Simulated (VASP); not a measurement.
# Hf18H2O37 in VASP: single point with PBE+D3(BJ)

Aim: the single point of Hf18H2O37 with PBE+D3(BJ).

Program: VASP 6.6.1. These are calculated values, not measurements. Logs are shortened: lines on timing, memory, paths and dates and some standing lists are left out, and cuts for length are marked.

### 1 The cell of the first run

The cell holds a slab with vacuum, 57 atoms: a = 10.776 Å, b = 10.776 Å, c = 19.899 Å, α = 90.00°, β = 90.00°, γ = 60.00°.

### 2 Single point, PBE+D3(BJ)

Input file INCAR:

```
SYSTEM = Hf18H2O37
PREC = Accurate
ENCUT = 520
EDIFF = 1E-6
ISMEAR = 0
SIGMA = 0.03
LREAL = Auto
LASPH = .TRUE.
NELM = 120
ALGO = Normal
ISIF = 2
LWAVE = .FALSE.
LCHARG = .FALSE.
GGA = PE
IVDW = 12
NBANDS = 236
GGA_COMPAT = .FALSE.
NELMDL = -8
```

Input file KPOINTS:

```
Automatic mesh
0
G
  1 1 1
  0 0 0
```

Input file POSCAR:

```
Hf18H2O37
1.0
   10.7763073453      0.0000000000      0.0000000000
    5.3881536726      9.3325559200      0.0000000000
    0.0000000000      0.0000000000     19.8994090512
Hf O H
18 37 2
Direct
    0.8888888900      0.2222222200      0.1624789400
    0.2222222200      0.2222222200      0.1624789400
    0.5555555600      0.2222222200      0.1624789400
    0.8888888900      0.5555555600      0.1624789400
    0.2222222200      0.5555555600      0.1624789400
    0.5555555600      0.5555555600      0.1624789400
    0.8888888900      0.8888888900      0.1624789400
    0.2222222200      0.8888888900      0.1624789400
    0.5555555600      0.8888888900      0.1624789400
   -0.0049854393      0.0030300289      0.3051163477
    0.3355735447      0.0026717800      0.3051592954
    0.6671933518     -0.0008832476      0.3038576346
   -0.0003654153      0.3340105692      0.3053423604
    0.3327881211      0.3275279815      0.3050798037
    0.6726725269      0.3280694157      0.3048837374
   -0.0007006836      0.6669399332      0.3052491500
    0.3203114167      0.6898258687      0.3102608939
    0.6662507252      0.6666295237      0.3049783540
    0.1091341535      0.4441185536      0.3439568133
    0.4796614806      0.3734376823      0.3628693059
    0.7794651095      0.4441207066      0.3443134395
    0.0956657007      0.7896503979      0.3419433822
    0.4478301910      0.7906149385      0.3434121903
    0.7792194666      0.7752589798      0.3449877650
    0.1088976047      0.1149185543      0.3443439400
    0.4445447954      0.1074660940      0.3441148851
    0.7814488403      0.1075999866      0.3440168635
    0.0000000000      0.0000000000      0.1993260000
    0.3333333300      0.0000000000      0.1993260000
    0.6666666700      0.0000000000      0.1993260000
    0.0000000000      0.3333333300      0.1993260000
    0.3333333300      0.3333333300      0.1993260000
    0.6666666700      0.3333333300      0.1993260000
    0.0000000000      0.6666666700      0.1993260000
    0.3333333300      0.6666666700      0.1993260000
    0.6666666700      0.6666666700      0.1993260000
    0.8875311457      0.2235388498      0.2674139137
    0.2222454991      0.2232887086      0.2675063301
    0.5559403468      0.2214088590      0.2659077663
    0.8879213555      0.5567249783      0.2671034784
    0.2359990708      0.5510887904      0.2742847990
    0.5467427532      0.5518796741      0.2736380102
    0.8844891779      0.8894726901      0.2662156339
    0.2209010453      0.8928521490      0.2691099240
    0.5591776241      0.8891382714      0.2662802820
    0.7777777800      0.7777777800      0.1256318700
    0.1111111100      0.7777777800      0.1256318700
    0.4444444400      0.7777777800      0.1256318700
    0.7777777800      0.1111111100      0.1256318700
    0.1111111100      0.1111111100      0.1256318700
    0.4444444400      0.1111111100      0.1256318700
    0.7777777800      0.4444444400      0.1256318700
    0.1111111100      0.4444444400      0.1256318700
    0.4444444400      0.4444444400      0.1256318700
    0.3618960634      0.6209040362      0.4080906318
    0.3973048737      0.6655013438      0.4388659823
    0.4404383341      0.4581580133      0.3946746740
```

Potentials or basis: VASP PAW PBE potentials, release 64 (Hf_pv, O, H).

The run is started by

```console
cat potpaw_PBE.64/Hf_pv/POTCAR potpaw_PBE.64/O/POTCAR potpaw_PBE.64/H/POTCAR > POTCAR
mpirun -np 1 vasp_gam > vasp.out
```

OUTCAR:

```text
SYSTEM = Hf18H2O37
   PREC = Accurate
   ENCUT = 520
   EDIFF = 1E-6
   ISMEAR = 0
   LREAL = Auto
   LASPH = .TRUE.
   NELM = 120
   ISIF = 2
   GGA = PE
   IVDW = 12
   NELMDL = -8
 IVDW          = 12

 ion  position               nearest neighbor table
   1  0.889  0.222  0.162-  37 2.09  31 2.20  28 2.20  33 2.20  49 2.20  52 2.20  50 2.20  15 3.48
                            10 3.50  13 3.52   7 3.59   3 3.59   2 3.59   8 3.59   6 3.59   4 3.59
   2  0.222  0.222  0.162-  38 2.09  32 2.20  29 2.20  31 2.20  50 2.20  53 2.20  51 2.20  14 3.48
                            11 3.50  13 3.52   8 3.59   1 3.59   4 3.59   9 3.59   5 3.59   3 3.59
   3  0.556  0.222  0.162-  39 2.06  33 2.20  30 2.20  54 2.20  49 2.20  32 2.20  51 2.20  12 3.50
                            15 3.52  14 3.52   9 3.59   1 3.59   7 3.59   6 3.59   2 3.59   5 3.59
   4  0.889  0.556  0.162-  40 2.08  34 2.20  36 2.20  46 2.20  53 2.20  31 2.20  52 2.20  16 3.52
                            13 3.52  18 3.52   7 3.59   6 3.59   5 3.59   9 3.59   2 3.59   1 3.59
   5  0.222  0.556  0.162-  35 2.20  34 2.20  47 2.20  54 2.20  32 2.20  53 2.20  41 2.23  16 3.52
                            14 3.55   8 3.59   4 3.59   7 3.59   2 3.59   6 3.59   3 3.59  17 3.66
   6  0.556  0.556  0.162-  36 2.20  48 2.20  52 2.20  33 2.20  35 2.20  54 2.20  42 2.22  18 3.51
                            15 3.54   9 3.59   4 3.59   1 3.59   8 3.59   3 3.59   5 3.59  17 3.67
   7  0.889  0.889  0.162-  43 2.06  28 2.20  34 2.20  30 2.20  46 2.20  49 2.20  47 2.20  12 3.49
                            10 3.50  16 3.52   4 3.59   1 3.59   9 3.59   8 3.59   3 3.59   5 3.59
   8  0.222  0.889  0.162-  44 2.12  29 2.20  35 2.20  28 2.20  47 2.20  50 2.20  48 2.20  17 3.48
                            10 3.54  11 3.54   5 3.59   2 3.59   7 3.59   1 3.59   6 3.59   9 3.59
   9  0.556  0.889  0.162-  45 2.07  30 2.20  36 2.20  51 2.20  46 2.20  29 2.20  48 2.20  12 3.49
[... 44 lines left out ...]
  44  0.221  0.893  0.269-  17 2.06   8 2.12  11 2.21  10 2.23
  45  0.559  0.889  0.266-   9 2.07  12 2.17  18 2.22  11 2.23
  46  0.778  0.778  0.126-   7 2.20   4 2.20   9 2.20
  47  0.111  0.778  0.126-   8 2.20   5 2.20   7 2.20
  48  0.444  0.778  0.126-   6 2.20   8 2.20   9 2.20
  49  0.778  0.111  0.126-   1 2.20   7 2.20   3 2.20
  50  0.111  0.111  0.126-   2 2.20   8 2.20   1 2.20
  51  0.444  0.111  0.126-   9 2.20   2 2.20   3 2.20
  52  0.778  0.444  0.126-   1 2.20   6 2.20   4 2.20
  53  0.111  0.444  0.126-   2 2.20   4 2.20   5 2.20
  54  0.444  0.444  0.126-   3 2.20   5 2.20   6 2.20
  55  0.362  0.621  0.408-  56 0.97  17 2.05
  56  0.397  0.666  0.439-  55 0.97
  57  0.440  0.458  0.395-  20 1.01

  LATTYP: Found a hexagonal cell.
 ALAT       =    10.7763073453
 C/A-ratio  =     1.8465888559

  Lattice vectors:

 A1 = (  -5.3881536726,  -9.3325559200,   0.0000000000)
 A2 = (  10.7763073453,   0.0000000000,   0.0000000000)
 A3 = (   0.0000000000,   0.0000000000,  19.8994090512)

Analysis of symmetry for initial positions (statically):
=====================================================================
 Subroutine PRICEL returns:
 Original cell was already a primitive cell.

 Routine SETGRP: Setting up the symmetry group for a
 hexagonal supercell.

 Subroutine GETGRP returns: Found  1 space group operations
 (whereof  1 operations were pure point group operations)
 out of a pool of 24 trial point group operations.

The static configuration has the point symmetry C_1 .

Analysis of symmetry for dynamics (positions and initial velocities):
=====================================================================
 Subroutine PRICEL returns:
 Original cell was already a primitive cell.

 Routine SETGRP: Setting up the symmetry group for a
 hexagonal supercell.

 Subroutine GETGRP returns: Found  1 space group operations
 (whereof  1 operations were pure point group operations)
 out of a pool of 24 trial point group operations.

The dynamic configuration has the point symmetry C_1 .

 Subroutine INISYM returns: Found  1 space group operations
 (whereof  1 operations are pure point group operations),
 and found     1 'primitive' translations

----------------------------------------------------------------------------------------

                                     Primitive cell

  volume of cell :    2001.2933

  direct lattice vectors                    reciprocal lattice vectors
    10.776307345  0.000000000  0.000000000     0.092796166 -0.053575891  0.000000000
[... 133 lines left out ...]
 Generating k-lattice:

  Cartesian coordinates                     Fractional coordinates (reciprocal lattice)
     0.092796166 -0.053575891  0.000000000     1.000000000 -0.000000000  0.000000000
     0.000000000  0.107151782  0.000000000     0.000000000  1.000000000  0.000000000
     0.000000000  0.000000000  0.050252749     0.000000000  0.000000000  1.000000000

  Length of vectors
     0.107151782  0.107151782  0.050252749

  Shift w.r.t. Gamma in fractional coordinates (k-lattice)
     0.000000000  0.000000000  0.000000000

 Subroutine IBZKPT returns following result:
 ===========================================

 Found      1 irreducible k-points:

 Following reciprocal coordinates:
            Coordinates               Weight
  0.000000  0.000000  0.000000      1.000000
   k-points           NKPTS =      1   k-points in BZ     NKDIM =      1   number of bands    NBANDS=    236
   number of dos      NEDOS =    301   number of ions     NIONS =     57
   total plane-waves  NPLWV = 960000
   dimension x,y,z NGX =    80 NGY =   80 NGZ =  150
   dimension x,y,z NGXF=   160 NGYF=  160 NGZF=  300
   ions per type =              18  37   2
   NGX,Y,Z   is equivalent  to a cutoff of  12.34, 12.34, 12.53 a.u.
   NGXF,Y,Z  is equivalent  to a cutoff of  24.68, 24.68, 25.06 a.u.
 SYSTEM =  Hf18H2O37
   PREC   = accura    normal or accurate (medium, high low for compatibility)
   ISTART =      0    job   : 0-new  1-cont  2-samecut
   ICHARG =      2    charge: 1-file 2-atom 10-const
   ISPIN  =      1    spin polarized calculation?
   LNONCOLLINEAR =      F non collinear calculations
   LSORBIT =      F    spin-orbit coupling
   LASPH  =      T    aspherical Exc in radial PAW
   ENCUT  =  520.0 eV  38.22 Ry    6.18 a.u.  20.04 20.04 37.00*2*pi/ulx,y,z
   NELM   =    120;   NELMIN=  2; NELMDL= -8     # of ELM steps
   EDIFF  = 0.1E-05   stopping-criterion for ELM
   LREAL  =      T    real-space projection
   EDIFFG = 0.1E-04   stopping-criterion for IOM
   NSW    =      0    number of steps for IOM
   IBRION =     -1    ionic relax: 0-MD 1-quasi-New 2-CG
   NFREE  =      0    steps in history (QN), initial steepest desc. (CG)
   ISIF   =      2    stress and relaxation
   ISYM   =      2    0-nonsym 1-usesym 2-fastsym
   POTIM  = 0.5000    time-step for ionic-motion
   TEBEG  =    0.0;   TEEND  =   0.0 temperature during run
   PSTRESS=    0.0 pullay stress
   NELECT =     404.0000    total number of electrons
   NUPDOWN=      -1.0000    fix difference up-down
   EMIN   =  10.00;   EMAX   =-10.00  energy-range for DOS
   EFERMI =   0.00;   METHOD = LEGACY
   ISMEAR =     0;   SIGMA  =   0.03  broadening in eV -4-tet -1-fermi 0-gaus
   EFERMI_NEDOS =   21; number of points for ismear=-14 and -15
   IALGO  =     38    algorithm
   IMIX   =      4    mixing-type and parameters
     AMIX     =   0.40;   BMIX     =  1.00
     AMIX_MAG =   1.60;   BMIX_MAG =  1.00
  volume/ion in A,a.u.               =      35.11       236.94
  Fermi-wavevector in a.u.,A,eV,Ry     =   0.960355  1.814807 12.548399  0.922281
  Thomas-Fermi vector in A             =   2.089632
   LORBIT       =      0    0 simple, 1 ext, 2 COOP (PROOUT), +10 PAW based schemes
   GGA     = PE    functional components
   LHFCALC =     F    Hartree Fock is set to
   AEXX    =    0.0000 exact exchange contribution
   IVDW    =    12    specifies the selected vdW correction
   LEPSILON=     F    determine dielectric tensor
   LRPA    =     F    only Hartree local field effects (RPA)
 non-spin polarized calculation
 Gauss-broadening in eV      SIGMA  =   0.03
  energy-cutoff  :      520.00
  volume of cell :     2001.29
 maximum number of plane-waves:     26902
   NGX = 41   NGY = 41   NGZ = 73

 number of electron     404.0000003 magnetization

 Free energy of the ion-electron system (eV)
  ---------------------------------------------------
  ext. energy  EPLUGINS =         0.00000000
  ---------------------------------------------------
  free energy    TOTEN  =      -548.67025157 eV

  energy without entropy =     -548.67025157  energy(sigma->0) =     -548.67025157

 E-fermi :  -3.2406     XC(G=0):  -4.2933

 val. band max:       -3.3907440683   @ k =   0.0000   0.0000   0.0000
 cond. band min:       0.9323269570   @ k =   0.0000   0.0000   0.0000
 fundamental gap:      4.3230710253
 Fermi energy:        -3.2406261304

 k-point     1 :       0.0000    0.0000    0.0000
  band No.  band energies     occupation
      1     -33.4268      2.00000
      2     -33.3947      2.00000
      3     -33.3704      2.00000
      4     -33.3570      2.00000
      5     -33.3502      2.00000
      6     -33.3402      2.00000
[... 206 lines left out ...]
    213       1.2865      0.00000
    214       1.3155      0.00000
 [bands above 214 left out]

------------------------ aborting loop because EDIFF is reached ----------------------------------------

 Edisp (eV)   -8.26429

 E8    (eV) :    -3.7002

  FORCE on cell =-STRESS in cart. coord.  units (eV):
  Direction    XX          YY          ZZ          XY          YZ          ZX
  --------------------------------------------------------------------------------------
  -------------------------------------------------------------------------------------
  Total     -70.29460   -61.37137    -4.68657     0.15837     0.20237     0.02695
  in kB     -56.27582   -49.13214    -3.75193     0.12679     0.16201     0.02157
  external pressure =      -36.39 kB  Pullay stress =        0.00 kB

 VOLUME and BASIS-vectors are now :
 -----------------------------------------------------------------------------
  energy-cutoff  :      520.00
  volume of cell :     2001.29
      direct lattice vectors                 reciprocal lattice vectors
    10.776307345  0.000000000  0.000000000     0.092796166 -0.053575891  0.000000000
     5.388153673  9.332555920  0.000000000     0.000000000  0.107151782  0.000000000
     0.000000000  0.000000000 19.899409051     0.000000000  0.000000000  0.050252749

 POSITION                                       TOTAL-FORCE (eV/Angst)
 -----------------------------------------------------------------------------------
     10.77631      2.07390      3.23323        -0.039089     -0.000424      0.273630
      3.59210      2.07390      3.23323         0.042739     -0.020481      0.299333
      7.18420      2.07390      3.23323        -0.007101     -0.061855      0.246783
     12.57236      5.18475      3.23323        -0.012073     -0.071690      0.399565
      5.38815      5.18475      3.23323         0.764853      0.107282      1.129450
      8.98026      5.18475      3.23323        -0.748279      0.126257      1.132324
[... 49 lines left out ...]
      7.86730      6.21083      8.73317         0.043982      0.032466      0.057353
      7.21492      4.27579      7.85379         0.000295      0.077478      0.058389
 -----------------------------------------------------------------------------------
    total drift:                                0.023623      0.003171      0.007002

  FREE ENERGIE OF THE ION-ELECTRON SYSTEM (eV)
  ---------------------------------------------------
  free  energy   TOTEN  =      -556.9345420838 eV

  energy  without entropy=     -556.9345420838  energy(sigma->0) =     -556.93454208
```

Run time: 45 min. Hardware: 1 thread of Intel Xeon 8259CL, shared host; peak memory 1.7 GiB.

What came out:

```yaml
Free_energy: -556.9345 eV
Largest_force: 1.368 eV/Å
Band_gap_on_the_k_mesh: 4.32 eV
Dispersion_energy_per_atom: -0.145 eV
```

Forces in eV/Å, atoms in the order of the input:
```
Hf  -0.039  0.000  0.274
Hf   0.043 -0.020  0.299
Hf  -0.007 -0.062  0.247
Hf  -0.012 -0.072  0.400
Hf   0.765  0.107  1.129
Hf  -0.748  0.126  1.132
Hf  -0.101  0.157  0.275
Hf   0.025 -0.473  0.504
Hf   0.080  0.157  0.271
Hf  -0.018 -0.017 -0.144
Hf   0.018 -0.018 -0.146
Hf   0.000 -0.017 -0.179
Hf   0.005 -0.008 -0.157
Hf   0.009 -0.046 -0.136
Hf  -0.013 -0.039 -0.138
Hf  -0.020  0.035 -0.140
Hf  -0.021  0.043 -0.043
Hf   0.011  0.033 -0.147
O   -0.011 -0.001 -0.099
O   -0.006 -0.083 -0.168
O    0.010  0.000 -0.102
O    0.011  0.007 -0.113
O    0.001  0.018 -0.106
O    0.001 -0.011 -0.105
O   -0.001  0.019 -0.096
O   -0.021  0.003 -0.113
O    0.021 -0.001 -0.113
O    0.010 -0.034  0.298
O    0.034 -0.014  0.251
O   -0.029  0.138 -0.229
O    0.012 -0.035  0.259
O   -0.202  0.180  0.166
O    0.172  0.171  0.138
O    0.633 -0.416  0.611
O   -0.026  0.449 -0.300
O   -0.615 -0.375  0.537
O   -0.007  0.003 -0.003
O    0.016 -0.001 -0.002
O   -0.001 -0.005 -0.023
O    0.001 -0.001  0.003
O   -0.008 -0.007 -0.003
O    0.026 -0.012  0.000
O   -0.008  0.002 -0.015
O    0.002 -0.028  0.004
O    0.013  0.002 -0.018
O    0.002 -0.110 -0.362
O   -0.092 -0.022 -0.463
O    0.088 -0.006 -0.461
O    0.069  0.010 -0.404
O    0.001  0.038 -0.437
O   -0.071  0.009 -0.409
O    0.004  0.026 -0.421
O    0.005  0.033 -0.427
O   -0.011  0.048 -0.488
O   -0.040  0.013 -0.201
H    0.044  0.032  0.057
H    0.000  0.077  0.058
```

Levels at points of the mesh, in eV from the valence-band top:
| k point | band 200 | band 201 | band 202 | band 203 | band 204 | band 205 |
| --- | --- | --- | --- | --- | --- | --- |
| (0.00, 0.00, 0.00) | -0.14 | -0.07 | 0.00 | 4.32 | 4.33 | 4.48 |

Caveat: the k points lie up to 0.67 Å⁻¹ apart; spin-orbit coupling is left out, which moves the levels of the heavy elements.
